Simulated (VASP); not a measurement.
# CsLa4 (Cmmm) in VASP: further runs

CsLa4 is run at these levels: PBE; tasks: single point.

Everything below comes from runs of VASP 6.6.1. Logs are shortened: lines on timing, memory, paths and dates and some standing lists are left out, and cuts for length are marked.

**1. The cell of the first run**

It takes space group Cmmm (No. 65, orthorhombic). The conventional cell has a = 8.994 Å, b = 11.757 Å, c = 3.976 Å, α = 90.00°, β = 90.00°, γ = 90.00°. Within 4.4 Å of Cs (site symmetry mmm) lie 6 La at 3.32 to 3.40 Å and 2 Cs at 3.98 Å. La (site symmetry 2mm) has 2 Cs at 3.40 Å and 7 La at 3.47 to 3.98 Å within 4.5 Å. La (site symmetry m2m) has 1 Cs at 3.32 Å and 12 La at 3.68 to 4.75 Å within 4.8 Å.

The cell was generated, and may not be a known phase.

**2. Single point, PBE**

The input, INCAR:

```
SYSTEM = CsLa4
ALGO = Fast ; EDIFF = 1E-6
ENCUT = 520 ; GGA = PE
ISIF = 2 ; ISMEAR = 0
LASPH = .TRUE. ; LCHARG = .FALSE.
LREAL = .FALSE. ; LWAVE = .FALSE.
NBANDS = 34 ; NELM = 80
PREC = Accurate ; SIGMA = 0.1
```

The input, KPOINTS:

```
k-points
0
G
  4 4 4
  0 0 0
```

The input, POSCAR:

```
CsLa4
1.0
    5.8787307021     -4.4972209457      0.0000000000
    5.8787307021      4.4972209457      0.0000000000
    0.0000000000      0.0000000000      3.9755115781
Cs La
1 4
Direct
    0.0000000000      0.0000000000      0.0000000000
    0.6930732902      0.3069267098      0.5000000000
    0.3069267098      0.6930732902      0.5000000000
    0.2823109230      0.2823109230      0.0000000000
    0.7176890770      0.7176890770      0.0000000000
```

Potentials or basis: VASP PAW PBE potentials, release 64 (Cs_sv, La).

Started as:

```console
cat potpaw_PBE.64/Cs_sv/POTCAR potpaw_PBE.64/La/POTCAR > POTCAR
mpirun -np 1 vasp_std > vasp.out
```

OUTCAR:

```text
SYSTEM = CsLa4
   EDIFF = 1E-6
   ENCUT = 520
   GGA = PE
   ISIF = 2
   ISMEAR = 0
   LASPH = .TRUE.
   LREAL = .FALSE.
   NELM = 80
   PREC = Accurate

 ion  position               nearest neighbor table
   1  0.000  0.000  0.000-   4 3.32   5 3.32   2 3.40   3 3.40   2 3.40   3 3.40
   2  0.693  0.307  0.500-   1 3.40   1 3.40   3 3.47   5 3.68   4 3.68   4 3.68   5 3.68
   3  0.307  0.693  0.500-   1 3.40   1 3.40   2 3.47   5 3.68   4 3.68   4 3.68   5 3.68
   4  0.282  0.282  0.000-   1 3.32   2 3.68   3 3.68   2 3.68   3 3.68
   5  0.718  0.718  0.000-   1 3.32   2 3.68   3 3.68   2 3.68   3 3.68

  LATTYP: Found a base centered orthorhombic cell.
 ALAT       =     8.9944418914
 B/A-ratio  =     1.3071918798
 C/A-ratio  =     0.4419964714

  Lattice vectors:

 A1 = (  -5.8787307021,  -4.4972209457,   0.0000000000)
 A2 = (   5.8787307021,  -4.4972209457,   0.0000000000)
 A3 = (   0.0000000000,   0.0000000000,   3.9755115781)

Analysis of symmetry for initial positions (statically):
=====================================================================
 Subroutine PRICEL returns:
 Original cell was already a primitive cell.

 Routine SETGRP: Setting up the symmetry group for a
 base centered orthorhombic supercell.

 Subroutine GETGRP returns: Found  8 space group operations
 (whereof  8 operations were pure point group operations)
 out of a pool of  8 trial point group operations.

The static configuration has the point symmetry D_2h.

Analysis of symmetry for dynamics (positions and initial velocities):
=====================================================================
 Subroutine PRICEL returns:
 Original cell was already a primitive cell.

 Routine SETGRP: Setting up the symmetry group for a
 base centered orthorhombic supercell.

 Subroutine GETGRP returns: Found  8 space group operations
 (whereof  8 operations were pure point group operations)
 out of a pool of  8 trial point group operations.

The dynamic configuration has the point symmetry D_2h.

 Subroutine INISYM returns: Found  8 space group operations
 (whereof  8 operations are pure point group operations),
 and found     1 'primitive' translations

----------------------------------------------------------------------------------------

                                     Primitive cell

  volume of cell :     210.2088

  direct lattice vectors                    reciprocal lattice vectors
     5.878730702 -4.497220946  0.000000000     0.085052374 -0.111179772  0.000000000
     5.878730702  4.497220946  0.000000000     0.085052374  0.111179772  0.000000000
     0.000000000  0.000000000  3.975511578     0.000000000  0.000000000  0.251539954

  length of vectors
     7.401653255  7.401653255  3.975511578     0.139981599  0.139981599  0.251539954

  position of ions in fractional coordinates (direct lattice)
     0.000000000  0.000000000  0.000000000
     0.693073290  0.306926710  0.500000000
     0.306926710  0.693073290  0.500000000
     0.282310923  0.282310923  0.000000000
     0.717689077  0.717689077  0.000000000

  ion indices of the primitive-cell ions
   primitive index   ion index
                 1           1
                 2           2
                 3           3
                 4           4
                 5           5

----------------------------------------------------------------------------------------

 KPOINTS: k-points

Automatic generation of k-mesh.
 Grid dimensions read from file:
 generate k-points for:    4    4    4

 Generating k-lattice:

  Cartesian coordinates                     Fractional coordinates (reciprocal lattice)
     0.021263093 -0.027794943  0.000000000     0.250000000 -0.000000000  0.000000000
     0.021263093  0.027794943  0.000000000    -0.000000000  0.250000000  0.000000000
     0.000000000  0.000000000  0.062884989     0.000000000  0.000000000  0.250000000

  Length of vectors
     0.034995400  0.034995400  0.062884989

  Shift w.r.t. Gamma in fractional coordinates (k-lattice)
     0.000000000  0.000000000  0.000000000

 Subroutine IBZKPT returns following result:
 ===========================================

 Found     21 irreducible k-points:

 Following reciprocal coordinates:
            Coordinates               Weight
  0.000000  0.000000  0.000000      1.000000
  0.250000 -0.000000  0.000000      4.000000
  0.500000 -0.000000  0.000000      2.000000
  0.250000  0.250000  0.000000      2.000000
  0.500000  0.250000  0.000000      4.000000
 -0.250000  0.250000  0.000000      2.000000
[... 13 lines left out ...]
 -0.250000  0.250000  0.500000      2.000000
  0.500000  0.500000  0.500000      1.000000
   k-points           NKPTS =     21   k-points in BZ     NKDIM =     21   number of bands    NBANDS=     34
   number of dos      NEDOS =    301   number of ions     NIONS =      5
   total plane-waves  NPLWV =  94080
   dimension x,y,z NGX =    56 NGY =   56 NGZ =   30
   dimension x,y,z NGXF=   112 NGYF=  112 NGZF=   60
   ions per type =               1   4
   NGX,Y,Z   is equivalent  to a cutoff of  12.58, 12.58, 12.55 a.u.
   NGXF,Y,Z  is equivalent  to a cutoff of  25.16, 25.16, 25.09 a.u.
 SYSTEM =  CsLa4
   PREC   = accura    normal or accurate (medium, high low for compatibility)
   ISTART =      0    job   : 0-new  1-cont  2-samecut
   ICHARG =      2    charge: 1-file 2-atom 10-const
   ISPIN  =      1    spin polarized calculation?
   LNONCOLLINEAR =      F non collinear calculations
   LSORBIT =      F    spin-orbit coupling
   LASPH  =      T    aspherical Exc in radial PAW
   ENCUT  =  520.0 eV  38.22 Ry    6.18 a.u.  13.76 13.76  7.39*2*pi/ulx,y,z
   NELM   =     80;   NELMIN=  2; NELMDL= -5     # of ELM steps
   EDIFF  = 0.1E-05   stopping-criterion for ELM
   LREAL  =      F    real-space projection
   EDIFFG = 0.1E-04   stopping-criterion for IOM
   NSW    =      0    number of steps for IOM
   IBRION =     -1    ionic relax: 0-MD 1-quasi-New 2-CG
   NFREE  =      0    steps in history (QN), initial steepest desc. (CG)
   ISIF   =      2    stress and relaxation
   ISYM   =      2    0-nonsym 1-usesym 2-fastsym
   POTIM  = 0.5000    time-step for ionic-motion
   TEBEG  =    0.0;   TEEND  =   0.0 temperature during run
   PSTRESS=    0.0 pullay stress
   NELECT =      53.0000    total number of electrons
   NUPDOWN=      -1.0000    fix difference up-down
   EMIN   =  10.00;   EMAX   =-10.00  energy-range for DOS
   EFERMI =   0.00;   METHOD = LEGACY
   ISMEAR =     0;   SIGMA  =   0.10  broadening in eV -4-tet -1-fermi 0-gaus
   EFERMI_NEDOS =   21; number of points for ismear=-14 and -15
   IALGO  =     68    algorithm
   IMIX   =      4    mixing-type and parameters
     AMIX     =   0.40;   BMIX     =  1.00
     AMIX_MAG =   1.60;   BMIX_MAG =  1.00
  volume/ion in A,a.u.               =      42.04       283.71
  Fermi-wavevector in a.u.,A,eV,Ry     =   1.034229  1.954409 14.553182  1.069629
  Thomas-Fermi vector in A             =   2.168514
   LORBIT       =      0    0 simple, 1 ext, 2 COOP (PROOUT), +10 PAW based schemes
   GGA     = PE    functional components
   LHFCALC =     F    Hartree Fock is set to
   AEXX    =    0.0000 exact exchange contribution
   IVDW    =     0    specifies the selected vdW correction
   LEPSILON=     F    determine dielectric tensor
   LRPA    =     F    only Hartree local field effects (RPA)
 non-spin polarized calculation
 RMM-DIIS sequential band-by-band and
 Gauss-broadening in eV      SIGMA  =   0.10
  energy-cutoff  :      520.00
  volume of cell :      210.21
 maximum number of plane-waves:      5684
   NGX = 27   NGY = 27   NGZ = 15

 number of electron      52.9999998 magnetization

 Free energy of the ion-electron system (eV)
  ---------------------------------------------------
  ext. energy  EPLUGINS =         0.00000000
  ---------------------------------------------------
  free energy    TOTEN  =       -17.51656557 eV

  energy without entropy =      -17.47613181  energy(sigma->0) =      -17.49634869

 E-fermi :   6.0782     XC(G=0):  -8.9644

 val. band max:        6.0747314348   @ k =   0.2500  -0.0000   0.2500
 cond. band min:       6.0819941746   @ k =   0.5000   0.5000   0.2500
 fundamental gap:      0.0072627398
 Fermi energy:         6.0782190048

 k-point     1 :       0.0000    0.0000    0.0000
  band No.  band energies     occupation
      1     -27.1780      2.00000
      2     -27.1491      2.00000
      3     -26.8824      2.00000
      4     -26.8345      2.00000
      5     -17.3339      2.00000
      6     -11.2343      2.00000
[... 26 lines left out ...]
     33       7.3103      0.00000
     34       7.4410      0.00000

 k-point     2 :       0.2500   -0.0000    0.0000
  band No.  band energies     occupation
      1     -27.1758      2.00000
      2     -27.1505      2.00000
      3     -26.8829      2.00000
      4     -26.8352      2.00000
      5     -17.3324      2.00000
      6     -11.2898      2.00000
[... 26 lines left out ...]
     33       7.3125      0.00000
     34       7.4326      0.00000

 k-point     3 :       0.5000   -0.0000    0.0000
  band No.  band energies     occupation
      1     -27.1731      2.00000
      2     -27.1521      2.00000
      3     -26.8833      2.00000
      4     -26.8359      2.00000
      5     -17.3310      2.00000
      6     -11.3310      2.00000
[... 26 lines left out ...]
     33       7.1635      0.00000
     34       7.3256      0.00000

 k-point     4 :       0.2500    0.2500    0.0000
  band No.  band energies     occupation
      1     -27.1738      2.00000
      2     -27.1515      2.00000
      3     -26.8845      2.00000
      4     -26.8346      2.00000
      5     -17.3327      2.00000
      6     -11.2810      2.00000
[... 26 lines left out ...]
     33       7.3392      0.00000
     34       7.3740      0.00000

 k-point     5 :       0.5000    0.2500    0.0000
  band No.  band energies     occupation
      1     -27.1713      2.00000
      2     -27.1531      2.00000
      3     -26.8850      2.00000
      4     -26.8352      2.00000
      5     -17.3312      2.00000
      6     -11.2941      2.00000
[... 510 lines left out ...]
 k-point    19 :       0.5000    0.2500    0.5000
  band No.  band energies     occupation
      1     -27.1223      2.00000
      2     -27.1195      2.00000
      3     -26.8714      2.00000
      4     -26.8015      2.00000
      5     -17.2232      2.00000
      6     -11.2420      2.00000
[... 26 lines left out ...]
     33       7.4199      0.00000
     34       7.4623      0.00000

 k-point    20 :      -0.2500    0.2500    0.5000
  band No.  band energies     occupation
      1     -27.1215      2.00000
      2     -27.1204      2.00000
      3     -26.8712      2.00000
      4     -26.8017      2.00000
      5     -17.2227      2.00000
      6     -11.2326      2.00000
[... 26 lines left out ...]
     33       7.3557      0.00000
     34       7.7771      0.00000

 k-point    21 :       0.5000    0.5000    0.5000
  band No.  band energies     occupation
      1     -27.1229      2.00000
      2     -27.1190      2.00000
      3     -26.8716      2.00000
      4     -26.8013      2.00000
      5     -17.2238      2.00000
      6     -11.2633      2.00000
[... 26 lines left out ...]
     33       7.6458      0.00000
     34       7.7115      0.00000

------------------------ aborting loop because EDIFF is reached ----------------------------------------

  FORCE on cell =-STRESS in cart. coord.  units (eV):
  Direction    XX          YY          ZZ          XY          YZ          ZX
  --------------------------------------------------------------------------------------
  -------------------------------------------------------------------------------------
  Total        0.2664841      0.2296640      0.1265842      0.0000000      0.0000000      0.0000000
  in kB        2.0310986      1.7504624      0.9648041      0.0000000      0.0000000      0.0000000
  external PRESSURE =       1.5821217 kB  Pullay stress =       0.0000000 kB

 VOLUME and BASIS-vectors are now :
 -----------------------------------------------------------------------------
  energy-cutoff  :      520.00
  volume of cell :      210.21
      direct lattice vectors                 reciprocal lattice vectors
     5.878730702 -4.497220946  0.000000000     0.085052374 -0.111179772  0.000000000
     5.878730702  4.497220946  0.000000000     0.085052374  0.111179772  0.000000000
     0.000000000  0.000000000  3.975511578     0.000000000  0.000000000  0.251539954

 POSITION                                       TOTAL-FORCE (eV/Angst)
 -----------------------------------------------------------------------------------
      0.00000      0.00000      0.00000         0.000000      0.000000      0.000000
      5.87873     -1.73659      1.98776         0.000000     -0.022966      0.000000
      5.87873      1.73659      1.98776         0.000000      0.022966      0.000000
      3.31926      0.00000      0.00000         0.006572      0.000000      0.000000
      8.43820      0.00000      0.00000        -0.006572      0.000000      0.000000
 -----------------------------------------------------------------------------------
    total drift:                               -0.000000     -0.000000      0.000000

  FREE ENERGIE OF THE ION-ELECTRON SYSTEM (eV)
  ---------------------------------------------------
  free  energy   TOTEN  =       -17.5165655714 eV

  energy  without entropy=      -17.4761318138  energy(sigma->0) =      -17.49634869
```

It took 9.4 min on 1 thread of Intel Xeon Platinum 8559C (Emerald Rapids), shared host; peak memory 0.4 GiB.

Results:

| Item | Value |
| --- | --- |
| Free energy | -17.5166 eV |
| Pressure | 0.2 GPa |
| Largest force | 0.023 eV/Å |
| Band gap on the k mesh | zero (an odd number of electrons rules out a gap without spin polarisation) |

Forces on the atoms (eV/Å):
```
Cs   0.000  0.000  0.000
La   0.000 -0.023  0.000
La   0.000  0.023  0.000
La   0.007  0.000  0.000
La  -0.007  0.000  0.000
```

Caveat: the k points lie up to 0.40 Å⁻¹ apart, too coarse for converged energies and pressures of a metal; spin-orbit coupling is left out, which moves the levels of the heavy elements.

**3. Single point, PBE**

This run uses another cell than the first one, of 41.59 Å³/atom.

The input, INCAR:

```
PREC = Accurate
ENCUT = 520
EDIFF = 1E-6
ISMEAR = 0
SIGMA = 0.1
LREAL = False
LASPH = True
NELM = 80
ALGO = Fast
ISIF = 2
LWAVE = False
LCHARG = False
GGA = PE
NBANDS = 34
```

The input, KPOINTS:

```
regular mesh
0
Gamma
  6 6 10
```

The input, POSCAR:

```
CsLa4
1.0
    4.5754422967     -5.9270221039      0.0000000000
    4.5754422967      5.9270221039      0.0000000000
    0.0000000000      0.0000000000      3.8345034274
Cs La
1 4
Direct
    0.0000000000      0.0000000000      0.0000000000
    0.6911889307      0.6911889307      0.5000000000
    0.3088110693      0.3088110693      0.5000000000
    0.7172816375      0.2827183625      0.0000000000
    0.2827183625      0.7172816375      0.0000000000
```

Potentials or basis: VASP PAW PBE potentials, release 64 (Cs_sv, La).

Started as:

```console
cat potpaw_PBE.64/Cs_sv/POTCAR potpaw_PBE.64/La/POTCAR > POTCAR
mpirun -np 1 vasp_std > vasp.out
```

Run time: 35 min. Hardware: 1 thread of Intel Xeon Platinum 8559C (Emerald Rapids), shared host; peak memory 0.68 GiB.

Results (log left out):

```
Free energy            : -17.6889 eV
Pressure               : 0.1 GPa
Largest force          : 0.012 eV/Å
Band gap on the k mesh : zero (an odd number of electrons rules out a gap without spin polarisation)
```

Forces in eV/Å, atoms in the order of the input:
```
Cs   0.000  0.000  0.000
La  -0.012  0.000  0.000
La   0.012  0.000  0.000
La   0.000  0.006  0.000
La   0.000 -0.006  0.000
```

Levels at points of the mesh, in eV from the Fermi level:
```tsv
k point	band 22	band 23	band 24	band 25	band 26	band 27	band 28	band 29	band 30	band 31
(0.00, 0.00, 0.00)	-1.58	-1.33	-1.09	-0.96	-0.67	0.48	0.62	0.89	0.90	1.14
(0.50, 0.00, 0.00)	-1.71	-1.29	-1.23	-1.03	-0.40	0.08	0.37	0.63	0.71	0.86
(0.50, 0.50, 0.00)	-1.44	-1.04	-0.88	-0.78	-0.76	-0.42	-0.08	-0.04	0.78	1.11
(0.00, 0.00, 0.50)	-0.73	-0.36	-0.33	-0.29	-0.19	-0.13	-0.09	0.31	0.32	0.66
(0.50, 0.00, 0.50)	-1.03	-0.98	-0.77	-0.56	-0.40	-0.27	0.08	0.37	0.58	0.71
(0.50, 0.50, 0.50)	-1.33	-1.23	-1.15	-0.99	-0.72	0.52	0.87	0.90	1.00	1.29
```

Caveat: spin-orbit coupling is left out, which moves the levels of the heavy elements.
